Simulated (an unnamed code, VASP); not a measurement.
## One calculation of MgO, two programs

```xyz
2
Lattice="0.0000 2.0152 2.0152 2.0152 0.0000 2.0152 2.0152 2.0152 0.0000" Properties=species:S:1:pos:R:3 pbc="T T T"
Mg    0.0000    0.0000    0.0000
O     2.0152    2.0152    2.0152
```

Alike in both runs: task single point; functional LDA; k mesh 10 × 10 × 10; occupations gaussian, width 0.02 eV; no spin polarisation.

|  | VASP | unnamed code |
| --- | --- | --- |
| version | VASP 6.6.1 | unnamed code |
| potentials or method | VASP PAW LDA potentials, release 64 (Mg_sv, O) | scalar-relativistic, plane waves, PAW |
| plane-wave cutoff (eV) | 840 | 420 |
| valence electrons in the cell | 16 | 16 |

```tsv
	VASP	unnamed code	unnamed code less VASP
gap on the k mesh at the Fermi level (eV)	6.06	6.05	-0.010
least direct gap on the mesh (eV)	6.06	6.05	-0.010
pressure (GPa)	20.8	19.8	-1.07
```

LDA's correlation is that of Perdew and Zunger in VASP and of Perdew and Wang (1992) in the unnamed code.

Run times:

- unnamed code: 0.38 s of wall time on 4 threads of an Arm Neoverse V1, started by `dft run input.yaml --threads 4 --pin off --max-ram 10240MiB --backend cpu --events-out ev --progress --plain --runs-dir out`.

Each time is that of a single run on a host shared with other jobs, which can slow it. A time includes anything else that the run computed. The unnamed code was a development build.
